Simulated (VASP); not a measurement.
# BP in VASP: notebook

The runs below take BP through single point, with PBE.

All numbers are computed with VASP 6.6.1; they aren't measurements. Logs are shortened: lines on timing, memory, paths and dates and some standing lists are left out, and cuts for length are marked.

### Step 1. The cell of the first run

The cell holds a slab with vacuum, 2 atoms: a = 3.035 Å, b = 3.035 Å, c = 28.000 Å, α = 90.00°, β = 90.00°, γ = 120.00°.

### Step 2. Single point, PBE

INCAR

```
PREC = Accurate
ENCUT = 420
EDIFF = 1E-6
ISMEAR = 0
SIGMA = 0.02
LREAL = False
LASPH = True
NELM = 120
ALGO = Normal
ISIF = 2
LWAVE = False
LCHARG = True
LDIPOL = True
IDIPOL = 3
DIPOL = 0.5 0.5 0.500
GGA = PE
LELF = True
LVHAR = True
LVACPOTAV = True
NBANDS = 11
GGA_COMPAT = False
NELMDL = -8
```

KPOINTS

```
regular mesh
0
Gamma
  12 12 1
```

POSCAR

```
BP
1.0
    3.0350000000      0.0000000000      0.0000000000
   -1.5175000000      2.6283871005      0.0000000000
    0.0000000000      0.0000000000     28.0000000000
B P
1 1
Direct
    0.3333333333      0.6666666667      0.5025535714
    0.6666666667      0.3333333333      0.4974464286
```

Potentials or basis: VASP PAW PBE potentials, release 64 (B, P).

Command:

```
$ cat potpaw_PBE.64/B/POTCAR potpaw_PBE.64/P/POTCAR > POTCAR
$ mpirun -np 1 vasp_std > vasp.out
```

OUTCAR:

```text
PREC = Accurate
   ENCUT = 420
   EDIFF = 1E-6
   ISMEAR = 0
   LREAL = False
   LASPH = True
   NELM = 120
   ISIF = 2
   GGA = PE
   NELMDL = -8

 ion  position               nearest neighbor table
   1  0.333  0.667  0.503-   2 1.76   2 1.76   2 1.76
   2  0.667  0.333  0.497-   1 1.76   1 1.76   1 1.76

  LATTYP: Found a hexagonal cell.
 ALAT       =     3.0350000000
 C/A-ratio  =     9.2257001647

  Lattice vectors:

 A1 = (   3.0350000000,   0.0000000000,   0.0000000000)
 A2 = (  -1.5175000000,   2.6283871005,   0.0000000000)
 A3 = (   0.0000000000,   0.0000000000,  28.0000000000)

Analysis of symmetry for initial positions (statically):
=====================================================================
 Subroutine PRICEL returns:
 Original cell was already a primitive cell.

 Routine SETGRP: Setting up the symmetry group for a
 hexagonal supercell.

 Subroutine GETGRP returns: Found  6 space group operations
 (whereof  6 operations were pure point group operations)
 out of a pool of 24 trial point group operations.

The static configuration has the point symmetry C_3v.

Analysis of symmetry for dynamics (positions and initial velocities):
=====================================================================
 Subroutine PRICEL returns:
 Original cell was already a primitive cell.

 Routine SETGRP: Setting up the symmetry group for a
 hexagonal supercell.

 Subroutine GETGRP returns: Found  6 space group operations
 (whereof  6 operations were pure point group operations)
 out of a pool of 24 trial point group operations.

The dynamic configuration has the point symmetry C_3v.

 Subroutine INISYM returns: Found  6 space group operations
 (whereof  6 operations are pure point group operations),
 and found     1 'primitive' translations

----------------------------------------------------------------------------------------

                                     Primitive cell

  volume of cell :     223.3603

  direct lattice vectors                    reciprocal lattice vectors
     3.035000000  0.000000000  0.000000000     0.329489292  0.190230731  0.000000000
    -1.517500000  2.628387100  0.000000000     0.000000000  0.380461462  0.000000000
     0.000000000  0.000000000 28.000000000     0.000000000  0.000000000  0.035714286

  length of vectors
     3.035000000  3.035000000 28.000000000     0.380461462  0.380461462  0.035714286

  position of ions in fractional coordinates (direct lattice)
     0.333333333  0.666666667  0.502553571
     0.666666667  0.333333333  0.497446429

  ion indices of the primitive-cell ions
   primitive index   ion index
                 1           1
                 2           2

----------------------------------------------------------------------------------------

 KPOINTS: regular mesh

Automatic generation of k-mesh.
 Grid dimensions read from file:
 generate k-points for:   12   12    1

 Generating k-lattice:

  Cartesian coordinates                     Fractional coordinates (reciprocal lattice)
     0.027457441  0.015852561  0.000000000     0.083333333  0.000000000  0.000000000
     0.000000000  0.031705122  0.000000000     0.000000000  0.083333333  0.000000000
     0.000000000  0.000000000  0.035714286     0.000000000  0.000000000  1.000000000

  Length of vectors
     0.031705122  0.031705122  0.035714286

  Shift w.r.t. Gamma in fractional coordinates (k-lattice)
     0.000000000  0.000000000  0.000000000

 Subroutine IBZKPT returns following result:
 ===========================================

 Found     19 irreducible k-points:

 Following reciprocal coordinates:
            Coordinates               Weight
  0.000000  0.000000  0.000000      1.000000
  0.083333  0.000000  0.000000      6.000000
  0.166667 -0.000000  0.000000      6.000000
  0.250000  0.000000  0.000000      6.000000
  0.333333 -0.000000  0.000000      6.000000
  0.416667  0.000000  0.000000      6.000000
[... 11 lines left out ...]
  0.333333  0.250000  0.000000     12.000000
  0.333333  0.333333  0.000000      2.000000
   k-points           NKPTS =     19   k-points in BZ     NKDIM =     19   number of bands    NBANDS=     11
   number of dos      NEDOS =    301   number of ions     NIONS =      2
   total plane-waves  NPLWV =  76800
   dimension x,y,z NGX =    20 NGY =   20 NGZ =  192
   dimension x,y,z NGXF=    40 NGYF=   40 NGZF=  384
   ions per type =               1   1
   NGX,Y,Z   is equivalent  to a cutoff of  10.96, 10.96, 11.40 a.u.
   NGXF,Y,Z  is equivalent  to a cutoff of  21.91, 21.91, 22.80 a.u.
 SYSTEM =  unknown system
   PREC   = accura    normal or accurate (medium, high low for compatibility)
   ISTART =      0    job   : 0-new  1-cont  2-samecut
   ICHARG =      2    charge: 1-file 2-atom 10-const
   ISPIN  =      1    spin polarized calculation?
   LNONCOLLINEAR =      F non collinear calculations
   LSORBIT =      F    spin-orbit coupling
   LASPH  =      T    aspherical Exc in radial PAW
   ENCUT  =  420.0 eV  30.87 Ry    5.56 a.u.   5.07  5.07 46.79*2*pi/ulx,y,z
   NELM   =    120;   NELMIN=  2; NELMDL= -8     # of ELM steps
   EDIFF  = 0.1E-05   stopping-criterion for ELM
   LREAL  =      F    real-space projection
   EDIFFG = 0.1E-04   stopping-criterion for IOM
   NSW    =      0    number of steps for IOM
   IBRION =     -1    ionic relax: 0-MD 1-quasi-New 2-CG
   NFREE  =      0    steps in history (QN), initial steepest desc. (CG)
   ISIF   =      2    stress and relaxation
   ISYM   =      2    0-nonsym 1-usesym 2-fastsym
   POTIM  = 0.5000    time-step for ionic-motion
   TEBEG  =    0.0;   TEEND  =   0.0 temperature during run
   PSTRESS=    0.0 pullay stress
   NELECT =       8.0000    total number of electrons
   NUPDOWN=      -1.0000    fix difference up-down
   EMIN   =  10.00;   EMAX   =-10.00  energy-range for DOS
   EFERMI =   0.00;   METHOD = LEGACY
   ISMEAR =     0;   SIGMA  =   0.02  broadening in eV -4-tet -1-fermi 0-gaus
   EFERMI_NEDOS =   21; number of points for ismear=-14 and -15
   IALGO  =     38    algorithm
   IMIX   =      4    mixing-type and parameters
     AMIX     =   0.40;   BMIX     =  1.00
     AMIX_MAG =   1.60;   BMIX_MAG =  1.00
  volume/ion in A,a.u.               =     111.68       753.65
  Fermi-wavevector in a.u.,A,eV,Ry     =   0.539638  1.019769  3.962147  0.291210
  Thomas-Fermi vector in A             =   1.566409
   LORBIT       =      0    0 simple, 1 ext, 2 COOP (PROOUT), +10 PAW based schemes
   GGA     = PE    functional components
   LHFCALC =     F    Hartree Fock is set to
   AEXX    =    0.0000 exact exchange contribution
   IVDW    =     0    specifies the selected vdW correction
   LEPSILON=     F    determine dielectric tensor
   LRPA    =     F    only Hartree local field effects (RPA)
 non-spin polarized calculation
 Gauss-broadening in eV      SIGMA  =   0.02
  energy-cutoff  :      420.00
  volume of cell :      223.36
 maximum number of plane-waves:      4396
   NGX = 11   NGY = 11   NGZ = 93

 number of electron       7.9999998 magnetization

 dipolmoment           0.000000      0.000000      0.005929 electrons x Angstroem

 Free energy of the ion-electron system (eV)
  ---------------------------------------------------
  ext. energy  EPLUGINS =         0.00000000
  ---------------------------------------------------
  free energy    TOTEN  =       -11.79173934 eV

  energy without entropy =      -11.79173934  energy(sigma->0) =      -11.79173934

 E-fermi :  -3.5014     XC(G=0):  -1.5958

 val. band max:       -3.6181036477   @ k =   0.3333   0.3333   0.0000
 cond. band min:      -2.8634303232   @ k =   0.3333   0.3333   0.0000
 fundamental gap:      0.7546733245
 Fermi energy:        -3.5013502023

 k-point     1 :       0.0000    0.0000    0.0000
  band No.  band energies     occupation
      1     -18.1815      2.00000
      2      -8.5000      2.00000
      3      -5.0471      2.00000
      4      -5.0471      2.00000
      5      -0.3070      0.00000
      6       0.9803      0.00000
      7       1.2394      0.00000
      8       1.6212      0.00000
      9       1.6212      0.00000
     10       1.6599      0.00000
     11       1.7999      0.00000

 k-point     2 :       0.0833    0.0000    0.0000
  band No.  band energies     occupation
      1     -18.0612      2.00000
      2      -8.3698      2.00000
      3      -5.6041      2.00000
      4      -5.2891      2.00000
      5      -0.1743      0.00000
      6       1.1290      0.00000
      7       1.3797      0.00000
      8       1.4560      0.00000
      9       1.8105      0.00000
     10       1.9632      0.00000
     11       2.1154      0.00000

 k-point     3 :       0.1667   -0.0000    0.0000
  band No.  band energies     occupation
      1     -17.7029      2.00000
      2      -7.9829      2.00000
      3      -6.9540      2.00000
      4      -5.8403      2.00000
      5       0.1943      0.00000
      6       1.0830      0.00000
      7       1.5755      0.00000
      8       1.8450      0.00000
      9       2.2604      0.00000
     10       2.4034      0.00000
     11       3.2788      0.00000
[... 197 lines left out ...]
 k-point    18 :       0.3333    0.2500    0.0000
  band No.  band energies     occupation
      1     -14.3988      2.00000
      2     -11.8107      2.00000
      3      -9.9933      2.00000
      4      -4.2548      2.00000
      5      -2.3035      0.00000
      6       2.9285      0.00000
      7       3.7235      0.00000
      8       4.8990      0.00000
      9       6.2116      0.00000
     10       6.6047      0.00000
     11       6.8410      0.00000

 k-point    19 :       0.3333    0.3333    0.0000
  band No.  band energies     occupation
      1     -14.0516      2.00000
      2     -11.8391      2.00000
      3     -10.5837      2.00000
      4      -3.6181      2.00000
      5      -2.8634      0.00000
      6       2.5378      0.00000
      7       4.4344      0.00000
      8       5.5178      0.00000
      9       6.8268      0.00000
     10       7.9838      0.00000
     11       8.0526      0.00000

------------------------ aborting loop because EDIFF is reached ----------------------------------------

  FORCE on cell =-STRESS in cart. coord.  units (eV):
  Direction    XX          YY          ZZ          XY          YZ          ZX
  --------------------------------------------------------------------------------------
  -------------------------------------------------------------------------------------
  Total        6.5677974      6.5677974     -0.0282997      0.0000000      0.0000000     -0.0000000
  in kB       47.1112116     47.1112116     -0.2029957      0.0000000      0.0000000     -0.0000000
  external PRESSURE =      31.3398091 kB  Pullay stress =       0.0000000 kB

 VOLUME and BASIS-vectors are now :
 -----------------------------------------------------------------------------
  energy-cutoff  :      420.00
  volume of cell :      223.36
      direct lattice vectors                 reciprocal lattice vectors
     3.035000000  0.000000000  0.000000000     0.329489292  0.190230731  0.000000000
    -1.517500000  2.628387100  0.000000000     0.000000000  0.380461462  0.000000000
     0.000000000  0.000000000 28.000000000     0.000000000  0.000000000  0.035714286

 POSITION                                       TOTAL-FORCE (eV/Angst)
 -----------------------------------------------------------------------------------
     -0.00000      1.75226     14.07150         0.000000      0.000000     -0.167368
      1.51750      0.87613     13.92850        -0.000000     -0.000000      0.167368
 -----------------------------------------------------------------------------------
    total drift:                                0.000000      0.000000      0.000020

  FREE ENERGIE OF THE ION-ELECTRON SYSTEM (eV)
  ---------------------------------------------------
  free  energy   TOTEN  =       -11.7917393392 eV

  energy  without entropy=      -11.7917393392  energy(sigma->0) =      -11.79173934

 vacuum level on the upper side and lower side of the slab         1.298         1.164
```

It took 1.8 min on 1 thread of Intel Xeon 8259CL, shared host; peak memory 0.26 GiB.

What came out:

```
Free energy            : -11.7917 eV
Largest force          : 0.167 eV/Å
Band gap on the k mesh : 0.75 eV
```

Forces in eV/Å, atoms in the order of the input:
```
B    0.000  0.000 -0.167
P    0.000  0.000  0.167
```

Levels at points of the mesh, in eV from the valence-band top:
```csv
k point,band 1,band 2,band 3,band 4,band 5,band 6,band 7,band 8
"(0.00, 0.00, 0.00)",-14.56,-4.88,-1.43,-1.43,3.31,4.60,4.86,5.24
"(0.50, 0.00, 0.00)",-11.23,-8.91,-3.72,-1.27,1.30,3.46,8.07,8.91
```

Caveat: semilocal functionals underestimate gaps, and a narrow one can read as zero.

(Continued in part 2 of 2.)

The gap in the log of VASP goes by the Fermi energy; the results here count the filled bands.